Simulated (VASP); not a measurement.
# Cu (P6_3/mmc) in VASP: single point with PBE

Aim: the single point of Cu with PBE.

Program: VASP 6.6.1. These are calculated values, not measurements. Logs are shortened: lines on timing, memory, paths and dates and some standing lists are left out, and cuts for length are marked.

## Step 1: The cell of the first run

Symmetry: P6_3/mmc, No. 194, hexagonal system. The conventional cell has a = 2.568 Å, b = 2.568 Å, c = 4.194 Å, α = 90.00°, β = 90.00°, γ = 120.00°. Within 3.4 Å of Cu (site symmetry -6m2) lie 12 Cu at 2.57 Å.

## Step 2: Single point, PBE

Contents of INCAR:

```
PREC     = Accurate       # precision mode
ENCUT    = 520            # plane-wave cutoff, eV
EDIFF    = 1E-7           # SCF threshold, eV
ISMEAR   = 0              # smearing method
SIGMA    = 0.1            # smearing width, eV
LREAL    = False          # projectors in reciprocal space
LASPH    = True           # aspherical terms in the spheres
NELM     = 100            # most SCF steps
ALGO     = Fast           # electronic algorithm
ISIF     = 2              # what is computed and relaxed
LWAVE    = False          # write WAVECAR
LCHARG   = False          # write CHGCAR
GGA      = PE             # functional
NBANDS   = 18             # bands
```

Contents of KPOINTS:

```
regular mesh
0
Gamma
  18 18 10
```

Contents of POSCAR:

```
Cu
1.0
    2.5680196616      0.0000000000      0.0000000000
   -1.2840098308      2.2239702644      0.0000000000
    0.0000000000      0.0000000000      4.1935171676
Cu
2
Direct
    0.6666666667      0.3333333333      0.7500000000
    0.3333333333      0.6666666667      0.2500000000
```

Potentials or basis: VASP PAW PBE potentials, release 64 (Cu).

On the command line:

```console
$ cat potpaw_PBE.64/Cu/POTCAR > POTCAR
$ mpirun -np 1 vasp_std > vasp.out
```

OUTCAR:

```text
PREC = Accurate
   ENCUT = 520
   EDIFF = 1E-7
   ISMEAR = 0
   LREAL = False
   LASPH = True
   NELM = 100
   ISIF = 2
   GGA = PE

 ion  position               nearest neighbor table
   1  0.667  0.333  0.750-   2 2.57   2 2.57   2 2.57   2 2.57   2 2.57   2 2.57
   2  0.333  0.667  0.250-   1 2.57   1 2.57   1 2.57   1 2.57   1 2.57   1 2.57

  LATTYP: Found a hexagonal cell.
 ALAT       =     2.5680196616
 C/A-ratio  =     1.6329770485

  Lattice vectors:

 A1 = (   2.5680196616,   0.0000000000,   0.0000000000)
 A2 = (  -1.2840098308,   2.2239702644,   0.0000000000)
 A3 = (   0.0000000000,   0.0000000000,   4.1935171676)

Analysis of symmetry for initial positions (statically):
=====================================================================
 Subroutine PRICEL returns:
 Original cell was already a primitive cell.

 Routine SETGRP: Setting up the symmetry group for a
 hexagonal supercell.

 Subroutine GETGRP returns: Found 24 space group operations
 (whereof 12 operations were pure point group operations)
 out of a pool of 24 trial point group operations.

The static configuration has the point symmetry D_3d.
 The point group associated with its full space group is D_6h.

Analysis of symmetry for dynamics (positions and initial velocities):
=====================================================================
 Subroutine PRICEL returns:
 Original cell was already a primitive cell.

 Routine SETGRP: Setting up the symmetry group for a
 hexagonal supercell.

 Subroutine GETGRP returns: Found 24 space group operations
 (whereof 12 operations were pure point group operations)
 out of a pool of 24 trial point group operations.

The dynamic configuration has the point symmetry D_3d.
 The point group associated with its full space group is D_6h.

 Subroutine INISYM returns: Found 24 space group operations
 (whereof 12 operations are pure point group operations),
 and found     1 'primitive' translations

----------------------------------------------------------------------------------------

                                     Primitive cell

  volume of cell :      23.9500

  direct lattice vectors                    reciprocal lattice vectors
     2.568019662  0.000000000  0.000000000     0.389405118  0.224823150  0.000000000
    -1.284009831  2.223970264  0.000000000     0.000000000  0.449646300  0.000000000
     0.000000000  0.000000000  4.193517168     0.000000000  0.000000000  0.238463314

  length of vectors
     2.568019662  2.568019662  4.193517168     0.449646300  0.449646300  0.238463314

  position of ions in fractional coordinates (direct lattice)
     0.666666667  0.333333333  0.750000000
     0.333333333  0.666666667  0.250000000

  ion indices of the primitive-cell ions
   primitive index   ion index
                 1           1
                 2           2

----------------------------------------------------------------------------------------

 KPOINTS: regular mesh

Automatic generation of k-mesh.
 Grid dimensions read from file:
 generate k-points for:   18   18   10

 Generating k-lattice:

  Cartesian coordinates                     Fractional coordinates (reciprocal lattice)
     0.021633618  0.012490175  0.000000000     0.055555556 -0.000000000  0.000000000
     0.000000000  0.024980350  0.000000000     0.000000000  0.055555556  0.000000000
     0.000000000  0.000000000  0.023846331     0.000000000  0.000000000  0.100000000

  Length of vectors
     0.024980350  0.024980350  0.023846331

  Shift w.r.t. Gamma in fractional coordinates (k-lattice)
     0.000000000  0.000000000  0.000000000

 Subroutine IBZKPT returns following result:
 ===========================================

 Found    222 irreducible k-points:

 Following reciprocal coordinates:
            Coordinates               Weight
  0.000000  0.000000  0.000000      1.000000
  0.055556  0.000000  0.000000      6.000000
  0.111111  0.000000  0.000000      6.000000
  0.166667  0.000000  0.000000      6.000000
  0.222222  0.000000  0.000000      6.000000
  0.277778  0.000000  0.000000      6.000000
[... 16 lines left out ...]
  0.333333  0.111111  0.000000     12.000000
  0.388889  0.111111  0.000000     12.000000
 [... further k-points ...]
   k-points           NKPTS =    222   k-points in BZ     NKDIM =    222   number of bands    NBANDS=     18
   number of dos      NEDOS =    301   number of ions     NIONS =      2
   total plane-waves  NPLWV =  12800
   dimension x,y,z NGX =    20 NGY =   20 NGZ =   32
   dimension x,y,z NGXF=    40 NGYF=   40 NGZF=   64
   ions per type =               2
   NGX,Y,Z   is equivalent  to a cutoff of  12.95, 12.95, 12.69 a.u.
   NGXF,Y,Z  is equivalent  to a cutoff of  25.89, 25.89, 25.37 a.u.
 SYSTEM =  unknown system
   PREC   = accura    normal or accurate (medium, high low for compatibility)
   ISTART =      0    job   : 0-new  1-cont  2-samecut
   ICHARG =      2    charge: 1-file 2-atom 10-const
   ISPIN  =      1    spin polarized calculation?
   LNONCOLLINEAR =      F non collinear calculations
   LSORBIT =      F    spin-orbit coupling
   LASPH  =      T    aspherical Exc in radial PAW
   ENCUT  =  520.0 eV  38.22 Ry    6.18 a.u.   4.77  4.77  7.80*2*pi/ulx,y,z
   NELM   =    100;   NELMIN=  2; NELMDL= -5     # of ELM steps
   EDIFF  = 0.1E-06   stopping-criterion for ELM
   LREAL  =      F    real-space projection
   EDIFFG = 0.1E-05   stopping-criterion for IOM
   NSW    =      0    number of steps for IOM
   IBRION =     -1    ionic relax: 0-MD 1-quasi-New 2-CG
   NFREE  =      0    steps in history (QN), initial steepest desc. (CG)
   ISIF   =      2    stress and relaxation
   ISYM   =      2    0-nonsym 1-usesym 2-fastsym
   POTIM  = 0.5000    time-step for ionic-motion
   TEBEG  =    0.0;   TEEND  =   0.0 temperature during run
   PSTRESS=    0.0 pullay stress
   NELECT =      22.0000    total number of electrons
   NUPDOWN=      -1.0000    fix difference up-down
   EMIN   =  10.00;   EMAX   =-10.00  energy-range for DOS
   EFERMI =   0.00;   METHOD = LEGACY
   ISMEAR =     0;   SIGMA  =   0.10  broadening in eV -4-tet -1-fermi 0-gaus
   EFERMI_NEDOS =   21; number of points for ismear=-14 and -15
   IALGO  =     68    algorithm
   IMIX   =      4    mixing-type and parameters
     AMIX     =   0.40;   BMIX     =  1.00
     AMIX_MAG =   1.60;   BMIX_MAG =  1.00
  volume/ion in A,a.u.               =      11.98        80.81
  Fermi-wavevector in a.u.,A,eV,Ry     =   1.591404  3.007318 34.457667  2.532567
  Thomas-Fermi vector in A             =   2.689950
   LORBIT       =      0    0 simple, 1 ext, 2 COOP (PROOUT), +10 PAW based schemes
   GGA     = PE    functional components
   LHFCALC =     F    Hartree Fock is set to
   AEXX    =    0.0000 exact exchange contribution
   IVDW    =     0    specifies the selected vdW correction
   LEPSILON=     F    determine dielectric tensor
   LRPA    =     F    only Hartree local field effects (RPA)
 non-spin polarized calculation
 RMM-DIIS sequential band-by-band and
 Gauss-broadening in eV      SIGMA  =   0.10
  energy-cutoff  :      520.00
  volume of cell :       23.95
 maximum number of plane-waves:       668
 NGX is ok and might be reduce to    20
   NGX =  9   NGY =  9   NGZ = 15

 number of electron      22.0000008 magnetization

 Free energy of the ion-electron system (eV)
  ---------------------------------------------------
  ext. energy  EPLUGINS =         0.00000000
  ---------------------------------------------------
  free energy    TOTEN  =        -7.43734779 eV

  energy without entropy =       -7.43247846  energy(sigma->0) =       -7.43491312

 E-fermi :   7.3617     XC(G=0): -12.6449

 val. band max:        7.3420112333   @ k =   0.2222   0.2222   0.5000
 cond. band min:       7.3833328537   @ k =   0.3333   0.1667   0.3000
 fundamental gap:      0.0413216204
 Fermi energy:         7.3617458613

 k-point     1 :       0.0000    0.0000    0.0000
  band No.  band energies     occupation
      1      -1.8312      2.00000
      2       2.4153      2.00000
      3       4.4282      2.00000
      4       4.4907      2.00000
      5       4.4907      2.00000
      6       4.6931      2.00000
[... 10 lines left out ...]
     17      30.6305      0.00000
     18      30.6637      0.00000

 k-point     2 :       0.0556    0.0000    0.0000
  band No.  band energies     occupation
      1      -1.7321      2.00000
      2       2.4728      2.00000
      3       4.3652      2.00000
      4       4.5262      2.00000
      5       4.5448      2.00000
      6       4.6752      2.00000
[... 10 lines left out ...]
     17      31.4178      0.00000
     18      31.6402      0.00000

 k-point     3 :       0.1111    0.0000    0.0000
  band No.  band energies     occupation
      1      -1.4378      2.00000
      2       2.6342      2.00000
      3       4.2577      2.00000
      4       4.5931      2.00000
      5       4.6300      2.00000
      6       4.6668      2.00000
[... 10 lines left out ...]
     17      31.2463      0.00000
     18      32.0230      0.00000

 k-point     4 :       0.1667    0.0000    0.0000
  band No.  band energies     occupation
      1      -0.9573      2.00000
      2       2.8628      2.00000
      3       4.1353      2.00000
      4       4.3097      2.00000
      5       4.5290      2.00000
      6       4.7864      2.00000
[... 375 lines left out ...]
      4       3.8895      2.00000
      5       4.4043      2.00000
      6       4.5488      2.00000
[... 10 lines left out ...]
     17      23.1005      0.00000
     18      26.7764      0.00000

 k-point    23 :       0.3333    0.1111    0.0000
  band No.  band energies     occupation
      1       2.2474      2.00000
      2       3.1894      2.00000
      3       3.3053      2.00000
      4       3.9932      2.00000
      5       4.3683      2.00000
      6       4.5967      2.00000
[... 10 lines left out ...]
     17      21.0746      0.00000
     18      26.3255      0.00000

 k-point    24 :       0.3889    0.1111    0.0000
  band No.  band energies     occupation
      1       2.6892      2.00000
      2       3.1030      2.00000
      3       3.2281      2.00000
      4       4.1488      2.00000
      5       4.3602      2.00000
      6       4.5187      2.00000
[... 10 lines left out ...]
     17      19.3983      0.00000
     18      26.0548      0.00000

 [... further k-points ...]
[... 5 lines left out ...]
  --------------------------------------------------------------------------------------
  -------------------------------------------------------------------------------------
  Total        0.0822663      0.0822663      0.0770696      0.0000000     -0.0000000      0.0000000
  in kB        5.5033438      5.5033438      5.1557060      0.0000000     -0.0000000      0.0000000
  external PRESSURE =       5.3874645 kB  Pullay stress =       0.0000000 kB

 VOLUME and BASIS-vectors are now :
 -----------------------------------------------------------------------------
  energy-cutoff  :      520.00
  volume of cell :       23.95
      direct lattice vectors                 reciprocal lattice vectors
     2.568019662  0.000000000  0.000000000     0.389405118  0.224823150  0.000000000
    -1.284009831  2.223970264  0.000000000     0.000000000  0.449646300  0.000000000
     0.000000000  0.000000000  4.193517168     0.000000000  0.000000000  0.238463314

 POSITION                                       TOTAL-FORCE (eV/Angst)
 -----------------------------------------------------------------------------------
      1.28401      0.74132      3.14514        -0.000000      0.000000      0.000000
     -0.00000      1.48265      1.04838         0.000000     -0.000000      0.000000
 -----------------------------------------------------------------------------------
    total drift:                               -0.000000      0.000000     -0.000000

  FREE ENERGIE OF THE ION-ELECTRON SYSTEM (eV)
  ---------------------------------------------------
  free  energy   TOTEN  =        -7.4373477856 eV

  energy  without entropy=       -7.4324784574  energy(sigma->0) =       -7.43491312
```

Wall time 45 s (1 thread of Intel Xeon 6975P-C (Granite Rapids), shared host); peak memory 0.19 GiB.

Results:

```yaml
Free_energy: -7.4373 eV
Pressure: 0.5 GPa
Band_gap_on_the_k_mesh: zero (band 11 reaches 11.43 eV, above the bottom of band 12 at 5.48 eV)
```

Levels at points of the mesh, in eV from the Fermi level:
```csv
k point,band 7,band 8,band 9,band 10,band 11,band 12,band 13,band 14,band 15,band 16
"(0.00, 0.00, 0.00)",-2.67,-2.39,-2.39,-1.66,-1.66,-0.91,3.74,21.29,21.58,21.58
"(0.50, 0.00, 0.00)",-2.63,-1.57,-1.53,-1.48,0.06,1.58,7.75,8.09,10.63,10.89
"(0.00, 0.00, 0.50)",-2.91,-2.91,-1.88,-1.88,-1.88,-1.88,12.39,12.39,21.98,21.98
"(0.50, 0.00, 0.50)",-1.82,-1.82,-1.51,-1.51,0.56,0.56,4.81,4.81,16.01,16.01
```
